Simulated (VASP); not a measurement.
Wanted: the native input for a VASP 6.6.1 run.

| Quantity | Value |
| --- | --- |
| Task | single point |
| Functional | r2SCAN |
| Potentials or basis | VASP PAW PBE potentials, release 64 (Re) |
| Cutoff | 660 eV |
| k mesh | 22 × 22 × 22 |
| Occupations | gaussian, width 0.1 eV |
| Spin | no spin polarisation |
| Dipole correction | no |
| Further INCAR settings | ALGO = Normal; EDIFF = 1e-06; NBANDS = 10 |

Crystal: Re.

```
Re
1.0
     0.00000    1.96600    1.96600
     1.96600    0.00000    1.96600
     1.96600    1.96600    0.00000
Re
1
Direct
  0.00000 0.00000 0.00000
```

This isn't the form of Re at room conditions, which is hcp.

These files were run (other wordings do the same):

POSCAR

```
Re
1.0
    0.0000000000      1.9659982865      1.9659982865
    1.9659982865      0.0000000000      1.9659982865
    1.9659982865      1.9659982865      0.0000000000
Re
1
Direct
    0.0000000000      0.0000000000      0.0000000000
```

INCAR.step1

```
SYSTEM = Re
PREC = Accurate
ENCUT = 660
ISMEAR = 0
SIGMA = 0.1
LREAL = .False.
LASPH = .True.
NELM = 120
NBANDS = 10
GGA = PE
ALGO = Normal
EDIFF = 1E-5
LWAVE = .True.
LCHARG = .False.
GGA_COMPAT = .False.
```

INCAR.step2

```
SYSTEM = Re
PREC = Accurate
ENCUT = 660
EDIFF = 1E-6
ISMEAR = 0
SIGMA = 0.1
LREAL = .False.
LASPH = .True.
NELM = 120
ALGO = Normal
ISIF = 2
LWAVE = .False.
LCHARG = .False.
METAGGA = R2SCAN
LMIXTAU = .True.
NBANDS = 10
ISTART = 1
GGA_COMPAT = .False.
```

KPOINTS

```
Automatic mesh
0
Gamma
  22 22 22
  0 0 0
```

Potentials or basis: VASP PAW PBE potentials, release 64 (Re).

The run is started by

```sh
$ cat potpaw_PBE.64/Re/POTCAR > POTCAR
$ cp INCAR.step1 INCAR
$ mpirun -np 1 vasp_std > vasp.out
$ cp INCAR.step2 INCAR
$ mpirun -np 1 vasp_std > vasp.out
```

Results of the run:

| Property | Result |
| --- | --- |
| Pressure | -11.0 GPa |
| Band gap on the k mesh | zero (an odd number of electrons rules out a gap without spin polarisation) |

Caveat: the cell stands under tension; the PAW data sets were made with another functional, which shifts forces and pressure a little; spin-orbit coupling is left out, which moves the levels of the heavy elements.

Run time: 110 s on 1 thread of Intel(R) Xeon(R) Platinum 8488C (Sapphire Rapids), on a shared host, peak memory 0.21 GiB.
